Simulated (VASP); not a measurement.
InSi7O15 (a cell with a defect), 23 atoms in the cell. The cell holds a defect, 23 atoms: a = 8.726 Å, b = 8.726 Å, c = 7.186 Å, α = 65.69°, β = 65.69°, γ = 48.63°. 

| Quantity | Value |
| --- | --- |
| Program | VASP 6.6.1 |
| Task | single point |
| Functional | PBE |
| Potentials or basis | VASP PAW PBE potentials, release 64 (Si, In_d, O) |
| Cutoff | 520 eV |
| k mesh | 1 × 1 × 1, shifted |
| Occupations | fermi-dirac, width 0.01 eV |
| Spin | collinear spin |
| Starting moments | [0.0, 0.0, 0.04, 0.04, 0.0, 0.0, 0.0, 0.02, 0.0, 0.0, 0.01, 0.02, 0.02, 0.0, 0.02, 0.0, 0.02, 0.0, 0.0, 0.13, 0.04, 0.03, 0.03] μB |
| Fixed moment | 1 μB |
| Dipole correction | no |
| Further INCAR settings | ALGO = Normal; EDIFF = 1e-06; NBANDS = 86 |

Potentials or basis: VASP PAW PBE potentials, release 64 (Si, In_d, O).

Command:

```console
$ cat potpaw_PBE.64/Si/POTCAR potpaw_PBE.64/In_d/POTCAR potpaw_PBE.64/O/POTCAR > POTCAR
$ mpirun -np 1 vasp_std > vasp.out
```

Hardware: 1 thread of Intel(R) Xeon(R) Processor (Emerald Rapids) (shared host).

Problem. Estimate the wall time of this run.

Solution. It took 17 min on 1 thread of Intel(R) Xeon(R) Processor (Emerald Rapids), on a shared host, peak memory 0.88 GiB. Counts: scf iterations 17, k points 4.
